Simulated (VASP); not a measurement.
NaF:

```
CELL_PARAMETERS angstrom
0.00000 2.32000 2.32000
2.32000 0.00000 2.32000
2.32000 2.32000 0.00000
ATOMIC_POSITIONS crystal
Na 0.00000 0.00000 0.00000
F 0.50000 0.50000 0.50000
```

| Item | Value |
| --- | --- |
| Program | VASP 6.6.1 |
| Task | relaxation of cell and atoms |
| Functional | r2SCAN |
| Potentials or basis | VASP PAW PBE potentials, release 64 (Na_pv, F) |
| Cutoff | 660 eV |
| k mesh | 8 × 8 × 8 |
| Occupations | gaussian, width 0.02 eV |
| Spin | no spin polarisation |

At the start: pressure -2.3 GPa; volume 12.49 Å³/atom.

How do energy, volume and symmetry change on relaxing?

Over 5 steps the energy falls by 4.4 meV/atom and the volume is 11.95 Å³/atom (-4.3 %); space group Fm-3m (No. 225, to 0.1 Å) before and after.

The path:
| step | energy change (eV) | largest force (eV/Å) | pressure (GPa) | volume (Å³) |
| --- | --- | --- | --- | --- |
| 1 | 0.0000 | 0.0000 | -2.31 | 24.97 |
| 2 | -0.0072 | 0.0000 | -0.99 | 24.33 |
| 3 | -0.0085 | 0.0000 | -0.43 | 24.08 |
| 4 | -0.0084 | 0.0000 | 0.79 | 23.58 |
| 5 | -0.0089 | 0.0000 | 0.00 | 23.90 |

Final structure:
```yaml
crystal:
  lattice:
    - [0.00000, 2.28625, 2.28625]
    - [2.28625, 0.00000, 2.28625]
    - [2.28625, 2.28625, 0.00000]
  atoms:
    - { symbol: Na, position: [0.00000, 0.00000, 0.00000] }
    - { symbol: F, position: [0.50000, 0.50000, 0.50000] }
```

Caveat: the PAW data sets were made with another functional, which shifts forces and pressure a little.

The r2SCAN cell relaxation behind this (2 atoms in its input) needed 8.3 min on one MPI rank of Intel Xeon 8481C. Command: `mpirun -np 1 vasp_std > vasp.out`. The host was shared with other jobs.
